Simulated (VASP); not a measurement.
Runs of VASP 6.6.1 on Nb. The structure is that of space group Fm-3m (No. 225), or close to it. The cells are those of the table. 

| cell | gap on the mesh (eV) | pressure (GPa) |
| --- | --- | --- |
| a = 3.014, b = 3.014, c = 3.036 Å, angles 59.8, 59.8, 60.5°, 1 atom | none | -6.8 |
| a = 3.014, b = 3.014, c = 2.991 Å, angles 60.2, 60.2, 59.5°, 1 atom | none | -4.6 |
| a = 3.036, b = 3.036, c = 2.991 Å, angles 60.5, 60.5, 59.0°, 1 atom | none | (a) |
| a = 2.991, b = 2.991, c = 3.036 Å, angles 59.5, 59.5, 61.0°, 1 atom | none | -4.7 |

Alike in all rows: task single point; level r2SCAN; potentials or basis VASP PAW PBE potentials, release 64 (Nb_sv); no spin polarisation; k mesh 20 × 20 × 20; cutoff (eV) 520; smearing gaussian 0.15 eV.

Fill in the values left out.

(a) -6.9.

Caveats: the PAW data sets were made with another functional, which shifts forces and pressure a little; the cell stands under tension (at least some runs); the stress differs along the axes, from -9 to -3 GPa (at least some runs); the stress differs along the axes, from -10 to -2 GPa (at least some runs).

A k mesh can miss the band edges, and the runs leave out spin-orbit coupling on Nb.

A gap of «none» marks levels without a gap at the run's occupations.

Timing: 4 timed runs behind this (r2SCAN single point) took 2.1 to 2.9 min of wall time each, on one MPI rank of Intel Xeon 6975P-C (Granite Rapids). Launch command: `mpirun -np 1 vasp_std > vasp.out`. The hosts were shared with other jobs, which can slow a run.
